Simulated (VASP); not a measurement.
# Na (P6_3/mmc) in VASP: a series of runs

Runs on Na. Level: PBEsol. Tasks: single point, relaxation of cell and atoms.

All numbers are computed with VASP 6.6.1; they aren't measurements. Logs are shortened: lines on timing, memory, paths and dates and some standing lists are left out, and cuts for length are marked.

### 1 The cell of the first run

The structure is hexagonal, space group P6_3/mmc (No. 194). The conventional cell has a = 3.726 Å, b = 3.726 Å, c = 6.038 Å, α = 90.00°, β = 90.00°, γ = 120.00°. Within 4.9 Å of Na (site symmetry -6m2) lie 12 Na at 3.71 to 3.73 Å.

This isn't the form of Na at room conditions, which is bcc.

### 2 Single point, PBEsol

Input file INCAR:

```
PREC = Accurate
ENCUT = 500
EDIFF = 1E-6
ISMEAR = -1
SIGMA = 0.08
LREAL = F
LASPH = T
NELM = 120
ALGO = Normal
ISIF = 2
LWAVE = F
LCHARG = F
GGA = PS
NBANDS = 14
GGA_COMPAT = F
```

Input file KPOINTS:

```
Automatic mesh
0
Gamma
  10 10 6
```

Input file POSCAR:

```
Na
1.0
    3.7263485789      0.0000000000      0.0000000000
   -1.8631742895      3.2271125327      0.0000000000
    0.0000000000      0.0000000000      6.0379794875
Na
2
Direct
    0.3333333333      0.6666666667      0.2500000000
    0.6666666667      0.3333333333      0.7500000000
```

Potentials or basis: VASP PAW PBE potentials, release 64 (Na_pv).

Launch:

```console
$ cat potpaw_PBE.64/Na_pv/POTCAR > POTCAR
$ mpirun -np 1 vasp_std > vasp.out
```

OUTCAR:

```text
PREC = Accurate
   ENCUT = 500
   EDIFF = 1E-6
   ISMEAR = -1
   LREAL = F
   LASPH = T
   NELM = 120
   ISIF = 2
   GGA = PS

 ion  position               nearest neighbor table
   1  0.333  0.667  0.250-
   2  0.667  0.333  0.750-

  LATTYP: Found a hexagonal cell.
 ALAT       =     3.7263485789
 C/A-ratio  =     1.6203474687

  Lattice vectors:

 A1 = (   3.7263485789,   0.0000000000,   0.0000000000)
 A2 = (  -1.8631742895,   3.2271125327,   0.0000000000)
 A3 = (   0.0000000000,   0.0000000000,   6.0379794875)

Analysis of symmetry for initial positions (statically):
=====================================================================
 Subroutine PRICEL returns:
 Original cell was already a primitive cell.

 Routine SETGRP: Setting up the symmetry group for a
 hexagonal supercell.

 Subroutine GETGRP returns: Found 24 space group operations
 (whereof 12 operations were pure point group operations)
 out of a pool of 24 trial point group operations.

The static configuration has the point symmetry D_3d.
 The point group associated with its full space group is D_6h.

Analysis of symmetry for dynamics (positions and initial velocities):
=====================================================================
 Subroutine PRICEL returns:
 Original cell was already a primitive cell.

 Routine SETGRP: Setting up the symmetry group for a
 hexagonal supercell.

 Subroutine GETGRP returns: Found 24 space group operations
 (whereof 12 operations were pure point group operations)
 out of a pool of 24 trial point group operations.

The dynamic configuration has the point symmetry D_3d.
 The point group associated with its full space group is D_6h.

 Subroutine INISYM returns: Found 24 space group operations
 (whereof 12 operations are pure point group operations),
 and found     1 'primitive' translations

----------------------------------------------------------------------------------------

                                     Primitive cell

  volume of cell :      72.6088

  direct lattice vectors                    reciprocal lattice vectors
     3.726348579  0.000000000  0.000000000     0.268359221  0.154937268  0.000000000
    -1.863174290  3.227112533  0.000000000     0.000000000  0.309874536  0.000000000
     0.000000000  0.000000000  6.037979488     0.000000000  0.000000000  0.165618317

  length of vectors
     3.726348579  3.726348579  6.037979488     0.309874536  0.309874536  0.165618317

  position of ions in fractional coordinates (direct lattice)
     0.333333333  0.666666667  0.250000000
     0.666666667  0.333333333  0.750000000

  ion indices of the primitive-cell ions
   primitive index   ion index
                 1           1
                 2           2

----------------------------------------------------------------------------------------

 KPOINTS: Automatic mesh

Automatic generation of k-mesh.
 Grid dimensions read from file:
 generate k-points for:   10   10    6

 Generating k-lattice:

  Cartesian coordinates                     Fractional coordinates (reciprocal lattice)
     0.026835922  0.015493727  0.000000000     0.100000000 -0.000000000  0.000000000
     0.000000000  0.030987454  0.000000000     0.000000000  0.100000000  0.000000000
     0.000000000  0.000000000  0.027603053     0.000000000  0.000000000  0.166666667

  Length of vectors
     0.030987454  0.030987454  0.027603053

  Shift w.r.t. Gamma in fractional coordinates (k-lattice)
     0.000000000  0.000000000  0.000000000

 Subroutine IBZKPT returns following result:
 ===========================================

 Found     56 irreducible k-points:

 Following reciprocal coordinates:
            Coordinates               Weight
  0.000000  0.000000  0.000000      1.000000
  0.100000 -0.000000  0.000000      6.000000
  0.200000 -0.000000  0.000000      6.000000
  0.300000 -0.000000  0.000000      6.000000
  0.400000 -0.000000  0.000000      6.000000
  0.500000 -0.000000  0.000000      3.000000
[... 16 lines left out ...]
  0.300000  0.100000  0.166667     24.000000
  0.400000  0.100000  0.166667     24.000000
 [... further k-points ...]
   k-points           NKPTS =     56   k-points in BZ     NKDIM =     56   number of bands    NBANDS=     14
   number of dos      NEDOS =    301   number of ions     NIONS =      2
   total plane-waves  NPLWV =  37632
   dimension x,y,z NGX =    28 NGY =   28 NGZ =   48
   dimension x,y,z NGXF=    56 NGYF=   56 NGZF=   96
   ions per type =               2
   NGX,Y,Z   is equivalent  to a cutoff of  12.49, 12.49, 13.22 a.u.
   NGXF,Y,Z  is equivalent  to a cutoff of  24.98, 24.98, 26.43 a.u.
 SYSTEM =  unknown system
   PREC   = accura    normal or accurate (medium, high low for compatibility)
   ISTART =      0    job   : 0-new  1-cont  2-samecut
   ICHARG =      2    charge: 1-file 2-atom 10-const
   ISPIN  =      1    spin polarized calculation?
   LNONCOLLINEAR =      F non collinear calculations
   LSORBIT =      F    spin-orbit coupling
   LASPH  =      T    aspherical Exc in radial PAW
   ENCUT  =  500.0 eV  36.75 Ry    6.06 a.u.   6.79  6.79 11.01*2*pi/ulx,y,z
   NELM   =    120;   NELMIN=  2; NELMDL= -5     # of ELM steps
   EDIFF  = 0.1E-05   stopping-criterion for ELM
   LREAL  =      F    real-space projection
[... 7 lines left out ...]
   TEBEG  =    0.0;   TEEND  =   0.0 temperature during run
   PSTRESS=    0.0 pullay stress
   NELECT =      14.0000    total number of electrons
   NUPDOWN=      -1.0000    fix difference up-down
   EMIN   =  10.00;   EMAX   =-10.00  energy-range for DOS
   EFERMI =   0.00;   METHOD = LEGACY
   ISMEAR =    -1;   SIGMA  =   0.08  broadening in eV -4-tet -1-fermi 0-gaus
   EFERMI_NEDOS =   21; number of points for ismear=-14 and -15
   IALGO  =     38    algorithm
   IMIX   =      4    mixing-type and parameters
     AMIX     =   0.40;   BMIX     =  1.00
     AMIX_MAG =   1.60;   BMIX_MAG =  1.00
  volume/ion in A,a.u.               =      36.30       244.99
  Fermi-wavevector in a.u.,A,eV,Ry     =   0.945775  1.787255 12.170277  0.894490
  Thomas-Fermi vector in A             =   2.073709
   LORBIT       =      0    0 simple, 1 ext, 2 COOP (PROOUT), +10 PAW based schemes
   GGA     = PS    functional components
   LHFCALC =     F    Hartree Fock is set to
   AEXX    =    0.0000 exact exchange contribution
   IVDW    =     0    specifies the selected vdW correction
   LEPSILON=     F    determine dielectric tensor
   LRPA    =     F    only Hartree local field effects (RPA)
 non-spin polarized calculation
  energy-cutoff  :      500.00
  volume of cell :       72.61
 maximum number of plane-waves:      1864
 NGX is ok and might be reduce to    28

 number of electron      13.9999991 magnetization

 Free energy of the ion-electron system (eV)
  ---------------------------------------------------
  ext. energy  EPLUGINS =         0.00000000
  ---------------------------------------------------
  free energy    TOTEN  =        -2.81218395 eV

  energy without entropy =       -2.79395887  energy(sigma->0) =       -2.80307141

 E-fermi :   0.3335     XC(G=0):  -6.5562

 val. band max:        0.2520671969   @ k =   0.3000   0.2000   0.3333
 cond. band min:       0.3425262592   @ k =   0.1000   0.1000   0.1667
 fundamental gap:      0.0904590623
 Fermi energy:         0.3335183982

 k-point     1 :       0.0000    0.0000    0.0000
  band No.  band energies     occupation
      1     -24.4389      2.00000
      2     -24.4053      2.00000
      3     -24.4053      2.00000
      4     -24.3998      2.00000
      5     -24.3998      2.00000
      6     -24.3998      2.00000
      7      -2.9585      2.00000
      8       0.9472      0.00093
      9       1.4013      0.00000
     10      10.3949      0.00000
     11      10.3949      0.00000
     12      10.7803      0.00000
     13      10.7803      0.00000
     14      10.9560      0.00000

 k-point     2 :       0.1000   -0.0000    0.0000
  band No.  band energies     occupation
      1     -24.4376      2.00000
      2     -24.4080      2.00000
      3     -24.4062      2.00000
      4     -24.4026      2.00000
      5     -24.4003      2.00000
      6     -24.4002      2.00000
      7      -2.8091      2.00000
      8       1.0793      0.00018
      9       1.5458      0.00000
     10       8.3345      0.00000
     11       9.4857      0.00000
     12       9.8945      0.00000
     13      11.7957      0.00000
     14      11.8473      0.00000

 k-point     3 :       0.2000   -0.0000    0.0000
  band No.  band energies     occupation
      1     -24.4342      2.00000
      2     -24.4150      2.00000
      3     -24.4097      2.00000
      4     -24.4084      2.00000
      5     -24.4018      2.00000
      6     -24.4015      2.00000
      7      -2.3636      2.00000
      8       1.4764      0.00000
      9       1.9688      0.00000
     10       6.1154      0.00000
     11       8.6400      0.00000
     12       8.7021      0.00000
     13       9.5460      0.00000
     14      10.9419      0.00000
[... 324 lines left out ...]
 k-point    23 :       0.3000    0.1000    0.1667
  band No.  band energies     occupation
      1     -24.4306      2.00000
      2     -24.4248      2.00000
      3     -24.4205      2.00000
      4     -24.4128      2.00000
      5     -24.4067      2.00000
      6     -24.4052      2.00000
      7      -0.9365      2.00000
      8       1.7028      0.00000
      9       3.2348      0.00000
     10       4.4800      0.00000
     11       5.6142      0.00000
     12       6.4721      0.00000
     13       8.4233      0.00000
     14       8.8545      0.00000

 k-point    24 :       0.4000    0.1000    0.1667
  band No.  band energies     occupation
      1     -24.4339      2.00000
      2     -24.4284      2.00000
      3     -24.4194      2.00000
      4     -24.4142      2.00000
      5     -24.4090      2.00000
      6     -24.4065      2.00000
      7       0.1980      1.68944
      8       1.5688      0.00000
      9       2.8803      0.00000
     10       4.1841      0.00000
     11       5.2456      0.00000
     12       6.0597      0.00000
     13       7.3024      0.00000
     14       8.4276      0.00000

 [... further k-points ...]

------------------------ aborting loop because EDIFF is reached ----------------------------------------

  FORCE on cell =-STRESS in cart. coord.  units (eV):
  Direction    XX          YY          ZZ          XY          YZ          ZX
  --------------------------------------------------------------------------------------
  -------------------------------------------------------------------------------------
  Total        0.0134502      0.0134502      0.0049518     -0.0000000     -0.0000000      0.0000000
  in kB        0.2967911      0.2967911      0.1092650     -0.0000000     -0.0000000      0.0000000
  external PRESSURE =       0.2342824 kB  Pullay stress =       0.0000000 kB

 VOLUME and BASIS-vectors are now :
 -----------------------------------------------------------------------------
  energy-cutoff  :      500.00
  volume of cell :       72.61
      direct lattice vectors                 reciprocal lattice vectors
     3.726348579  0.000000000  0.000000000     0.268359221  0.154937268  0.000000000
    -1.863174290  3.227112533  0.000000000     0.000000000  0.309874536  0.000000000
     0.000000000  0.000000000  6.037979488     0.000000000  0.000000000  0.165618317

 POSITION                                       TOTAL-FORCE (eV/Angst)
 -----------------------------------------------------------------------------------
     -0.00000      2.15141      1.50949         0.000000     -0.000000     -0.000000
      1.86317      1.07570      4.52848        -0.000000      0.000000      0.000000
 -----------------------------------------------------------------------------------
    total drift:                               -0.000000      0.000000      0.000000

  FREE ENERGIE OF THE ION-ELECTRON SYSTEM (eV)
  ---------------------------------------------------
  free  energy   TOTEN  =        -2.8121839494 eV

  energy  without entropy=       -2.7939588698  energy(sigma->0) =       -2.80307141
```

It took 27 s on 1 thread of Intel Xeon 8481C, shared host; peak memory 0.19 GiB.

Results:

* Free energy: -2.8122 eV
* Pressure: 0.0 GPa
* Band gap on the k mesh: zero (bands 7 and 8 overlap by 3.76 eV)

Levels at points of the mesh, in eV from the Fermi level:
```tsv
k point	band 5	band 6	band 7	band 8	band 9	band 10
(0.00, 0.00, 0.00)	-24.73	-24.73	-3.29	0.61	1.07	10.06
(0.50, 0.00, 0.00)	-24.74	-24.74	0.25	0.38	3.93	3.97
(0.00, 0.00, 0.50)	-24.74	-24.74	-2.23	-2.23	5.71	5.71
(0.50, 0.00, 0.50)	-24.74	-24.74	1.08	1.08	1.59	1.59
```

Caveat: the PAW data sets were made with another functional, which shifts forces and pressure a little.

### 3 Relaxation of cell and atoms, PBEsol

This run uses another cell than the first one, of 37.81 Å³/atom.

Input file INCAR:

```
PREC = Accurate
ENCUT = 500
EDIFF = 1E-7
ISMEAR = -1
SIGMA = 0.08
LREAL = F
LASPH = T
NELM = 120
ALGO = Normal
ISIF = 3
LWAVE = F
LCHARG = F
GGA = PS
IBRION = 2
NSW = 100
EDIFFG = -0.002
GGA_COMPAT = F
NELMIN = 4
```

Input file KPOINTS:

```
regular mesh
0
Gamma
  10 10 6
```

Input file POSCAR:

```
Na
1.0
    3.7670000000      0.0000000000      0.0000000000
   -1.8835000000      3.2623176961      0.0000000000
    0.0000000000      0.0000000000      6.1540000000
Na
2
Direct
    0.3333333333      0.6666666667      0.2500000000
    0.6666666667      0.3333333333      0.7500000000
```

Potentials or basis: VASP PAW PBE potentials, release 64 (Na_pv).

Launch:

```console
$ cat potpaw_PBE.64/Na_pv/POTCAR > POTCAR
$ mpirun -np 1 vasp_std > vasp.out
```

It took 1.9 min on 1 thread of Intel Xeon 8481C, shared host; peak memory 0.19 GiB.

It converged, with:

```yaml
Free_energy: -2.8125 eV
Relaxed_volume: 36.41 Å³/atom
Relaxed_cell: a = 3.731 Å, b = 3.731 Å, c = 6.039 Å, α = 90.00°, β = 90.00°, γ = 120.00°
Space_group_after_relaxing_to_0.1_Å: P6_3/mmc (No. 194)
Energy_gained_by_relaxing: 1.4 meV/atom
Ionic_steps: 10
Pressure_after_relaxing: 0.0 GPa
Band_gap_on_the_k_mesh: zero (bands 7 and 8 overlap by 3.75 eV)
```

The path:
| step | energy change (eV) | largest force (eV/Å) | pressure (GPa) | volume (Å³) |
| --- | --- | --- | --- | --- |
| 1 | 0.0000 | 0.0000 | -0.29 | 75.63 |
| 2 | -0.0013 | 0.0000 | -0.23 | 74.87 |
| 3 | -0.0028 | 0.0000 | 0.01 | 72.62 |
| 4 | -0.0028 | 0.0000 | 0.01 | 72.68 |
| 5 | -0.0028 | 0.0000 | -0.01 | 72.80 |
| 6 | -0.0029 | 0.0000 | 0.00 | 72.80 |
| 7 | -0.0029 | 0.0000 | 0.01 | 72.82 |
| 8 | -0.0029 | 0.0000 | 0.00 | 72.86 |
| 9 | -0.0029 | 0.0000 | -0.02 | 72.83 |
| 10 | -0.0029 | 0.0000 | 0.00 | 72.83 |

Final structure:
```cif
data_structure
_symmetry_space_group_name_H-M 'P 1'
_symmetry_Int_Tables_number 1
_cell_length_a 3.7315
_cell_length_b 3.7315
_cell_length_c 6.0394
_cell_angle_alpha 90.000
_cell_angle_beta 90.000
_cell_angle_gamma 120.000
_cell_volume 72.83
loop_
_atom_site_label
_atom_site_type_symbol
_atom_site_fract_x
_atom_site_fract_y
_atom_site_fract_z
_atom_site_occupancy
Na1 Na 0.33333 0.66667 0.25000 1
Na2 Na 0.66667 0.33333 0.75000 1
```

Levels at points of the mesh, in eV from the Fermi level:
```tsv
k point	band 4	band 5	band 6	band 7	band 8	band 9	band 10	band 11
(0.00, 0.00, 0.00)	-24.74	-24.74	-24.74	-3.29	0.62	1.07	10.03	10.03
(0.50, 0.00, 0.00)	-24.75	-24.74	-24.74	0.25	0.38	3.93	3.96	4.49
(0.00, 0.00, 0.50)	-24.74	-24.74	-24.74	-2.23	-2.23	5.71	5.71	10.63
(0.50, 0.00, 0.50)	-24.75	-24.74	-24.74	1.08	1.08	1.59	1.59	7.78
```

Caveat: the PAW data sets were made with another functional, which shifts forces and pressure a little.

The gap in the log of VASP goes by the Fermi energy; the results here count the filled bands.